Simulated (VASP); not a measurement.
A run of VASP 6.6.1:

File INCAR:

```
  PREC = Accurate
  ENCUT = 600
  EDIFF = 1E-7
  ISMEAR = 1
  SIGMA = 0.05
  LREAL = False
  LASPH = True
  NELM = 120
  ALGO = Normal
  ISIF = 3
  LWAVE = False
  LCHARG = False
  GGA = CA
  IBRION = 2
  NSW = 80
  EDIFFG = -0.03
  GGA_COMPAT = False
  NELMIN = 4
```

The input KPOINTS:

```
regular mesh
0
Gamma
  4 4 4
```

Contents of POSCAR:

```
HfMg3
1.0
    4.4400000000      0.0000000000      0.0000000000
    0.0000000000      4.4400000000      0.0000000000
    0.0000000000      0.0000000000      4.4400000000
Hf Mg
1 3
Direct
    0.0000000000      0.0000000000      0.0000000000
    0.0000000000      0.5000000000      0.5000000000
    0.5000000000      0.0000000000      0.5000000000
    0.5000000000      0.5000000000      0.0000000000
```

Potentials or basis: VASP PAW LDA potentials, release 64 (Hf_pv, Mg).

Run with:

```console
$ cat potpaw_LDA.64/Hf_pv/POTCAR potpaw_LDA.64/Mg/POTCAR > POTCAR
$ mpirun -np 1 vasp_std > vasp.out
```

Hardware: 1 thread of Intel Xeon 8481C, with other jobs on the host.

**Question.** Estimate the wall time of this run.

**Answer.** It took 27 s on 1 thread of Intel Xeon 8481C, on a shared host, peak memory 0.18 GiB. Counts: scf iterations 30, k points 10, ion steps 3.
